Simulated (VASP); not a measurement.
Sn5PbS6, 12 atoms in the cell. Symmetry: P4/mmm, No. 123, tetragonal system. The conventional cell has a = 4.155 Å, b = 4.155 Å, c = 17.632 Å, α = 90.00°, β = 90.00°, γ = 90.00°. Within 3.8 Å of Sn (site symmetry 4mm) lie 6 S at 2.89 to 2.94 Å. Sn (site symmetry 4mm) has 6 S at 2.91 to 2.97 Å within 3.8 Å. Sn (site symmetry 4/mmm) has 6 S at 2.93 to 2.94 Å within 3.9 Å. Within 3.9 Å of Pb (site symmetry 4/mmm) lie 6 S at 2.94 to 3.01 Å. Within 3.8 Å of S (site symmetry 4mm) lie 5 Sn at 2.89 to 2.94 Å and 1 Pb at 3.01 Å. Within 3.9 Å of S (site symmetry 4/mmm) lie 4 Pb at 2.94 Å and 2 Sn at 2.97 Å. Within 3.8 Å of S (site symmetry 4mm) lie 6 Sn at 2.91 to 2.94 Å. S (site symmetry 4/mmm) has 6 Sn at 2.92 to 2.94 Å within 3.9 Å. 

- Program: VASP 6.6.1
- Task: single point
- Functional: PBE
- Potentials or basis: VASP PAW PBE potentials, release 64 (Sn_d, Pb_d, S)
- Cutoff: 500 eV
- k mesh: 6 × 6 × 2
- Occupations: gaussian, width 0.2 eV
- Spin: no spin polarisation
- Dipole correction: no
- Further INCAR settings: ALGO = Normal; EDIFF = 1e-06; NBANDS = 72

Potentials or basis: VASP PAW PBE potentials, release 64 (Sn_d, Pb_d, S).

The run is started by

```sh
$ cat potpaw_PBE.64/Sn_d/POTCAR potpaw_PBE.64/Pb_d/POTCAR potpaw_PBE.64/S/POTCAR > POTCAR
$ mpirun -np 1 vasp_std > vasp.out
```

Hardware: 1 thread of Intel Xeon 8259CL, with other jobs on the host.

Question: Estimate the wall time of this run.

Answer: It took 13 min on 1 thread of Intel Xeon 8259CL, on a shared host, peak memory 0.55 GiB. Counts: scf iterations 14, k points 20.
